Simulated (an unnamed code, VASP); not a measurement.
**One calculation of SnO2, two programs**

File POSCAR:

```
SnO2
1.0
    3.0620985284      0.0000000000      0.0000000000
   -1.5310492642      2.6518551145      0.0000000000
    0.0000000000      0.0000000000     28.8864204808
Sn O
1 2
Direct
    0.3333333333      0.6666666667      0.3115650832
    0.6666666667      0.3333333333      0.3533667819
    0.6666666667      0.3333333333      0.2697633845
```

Contents of INCAR.step1:

```
SYSTEM = SnO2
PREC = Accurate ; ENCUT = 520
ISMEAR = 0 ; SIGMA = 0.01
LREAL = .False. ; LASPH = .True.
NELM = 60 ; LDIPOL = .True.
IDIPOL = 3 ; DIPOL = 0.5 0.5 0.312
NBANDS = 20 ; GGA = PE
ALGO = Normal ; EDIFF = 1E-4
LWAVE = .True. ; LCHARG = .False.
```

INCAR.step2

```
SYSTEM = SnO2
PREC = Accurate ; ENCUT = 520
EDIFF = 1E-7 ; ISMEAR = 0
SIGMA = 0.01 ; LREAL = .False.
LASPH = .True. ; NELM = 60
ALGO = Normal ; ISIF = 2
LWAVE = .False. ; LCHARG = .True.
LDIPOL = .True. ; IDIPOL = 3
DIPOL = 0.5 0.5 0.312 ; METAGGA = R2SCAN
LMIXTAU = .True. ; LELF = .True.
LVHAR = .True. ; LVACPOTAV = .True.
NBANDS = 20 ; ISTART = 1
```

The input KPOINTS:

```
Automatic mesh
0
Gamma
  12 12 1
  0 0 0
```

Input for the unnamed code:

```yaml
crystal:
  lattice:
    - [3.0620985284, 0.0, 0.0]
    - [-1.5310492642, 2.6518551145, 0.0]
    - [0.0, 0.0, 28.8864204808]
  atoms:
    - { symbol: Sn, position: [0.3333333333, 0.6666666667, 0.3115650832] }
    - { symbol: O, position: [0.6666666667, 0.3333333333, 0.3533667819] }
    - { symbol: O, position: [0.6666666667, 0.3333333333, 0.2697633845] }
  periodic: [true, true, false]
kpoints:
  mp_grid: { grid: [12, 12, 1] }
  band_path:
    path: [[0.0, 0.0, 0.0], [0.5, 0.0, 0.0], [0.3333333333, 0.3333333333, 0.0]]
    npoints: 1
hamiltonian:
  xc: r2scan
scf:
  occupations: { method: fixed }
  n_extra_bands: 4
output:
  forces: true
  stress: true
  eigenvalues: true
```

Alike in both runs: task single point; functional r2SCAN; k mesh 12 × 12 × 1; no spin polarisation.

|  | VASP | unnamed code |
| --- | --- | --- |
| version | VASP 6.6.1 | unnamed code |
| potentials or method | VASP PAW PBE potentials, release 64 (Sn_d, O) | plane waves, PAW |
| plane-wave cutoff (eV) | 520 | 500 |
| occupations | gaussian, width 0.01 eV | fixed |
| valence electrons in the cell | 26 | 26 |

```csv
,VASP,unnamed code,unnamed code less VASP
gap on the k mesh at the Fermi level (eV),1.02,1.04,+0.019
rms of the force components (eV/Å),0.053,0.001,-0.0520
```

VASP's potentials were made for PBE, not for r2SCAN. Atom by atom the forces differ by 0.052 eV/Å (rms over components).

How long it took:

|  | unnamed code | VASP |
| --- | --- | --- |
| wall time | 14 s | not given |
| run on | 2 threads | 1 core |
| processor | Arm Neoverse V1 | Intel Xeon 6975P-C (Granite Rapids) |
| launch command | `dft run input.yaml --threads 2 --pin off --max-ram 2764MiB --backend cpu --events-out ev --progress --plain --runs-dir out` | `mpirun -np 1 vasp_std > vasp.out` |

Each run was timed once on a shared host, so it is rough. A run may also have computed things that aren't shown. The unnamed code was a development build.
